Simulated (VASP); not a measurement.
A run of VASP 6.6.1:

File INCAR:

```
PREC = Accurate
ENCUT = 500
EDIFF = 1E-6
ISMEAR = 0
SIGMA = 0.15
LREAL = F
LASPH = T
NELM = 200
ALGO = Normal
ISIF = 2
LWAVE = F
LCHARG = F
ISPIN = 2
MAGMOM = 4 0 0 0 0
LORBIT = 11
LMAXMIX = 4
GGA = PE
NBANDS = 20
GGA_COMPAT = F
```

The input KPOINTS:

```
Automatic mesh
0
Gamma
  4 4 3
```

Contents of POSCAR:

```
MnH4
1.0
    1.3313064507     -2.1736024337      0.0000000000
    1.3313064507      2.1736024337      0.0000000000
    0.0000000000      0.0000000000      5.9944607210
Mn H
1 4
Direct
    0.0000000000      0.0000000000      0.0000000000
    0.1660913159      0.1660913159      0.7337195254
    0.8339086841      0.8339086841      0.7337195254
    0.8339086841      0.8339086841      0.2662804746
    0.1660913159      0.1660913159      0.2662804746
```

Potentials or basis: VASP PAW PBE potentials, release 64 (Mn_pv, H).

The run is started by

```bash
$ cat potpaw_PBE.64/Mn_pv/POTCAR potpaw_PBE.64/H/POTCAR > POTCAR
$ mpirun -np 1 vasp_std > vasp.out
```

Hardware: 1 thread of Intel Xeon 8259CL (shared host).

How long does it take, and how much memory?

It took 49 s on 1 thread of Intel Xeon 8259CL (shared host), peak memory 0.14 GiB. Counts: scf iterations 18, k points 14.
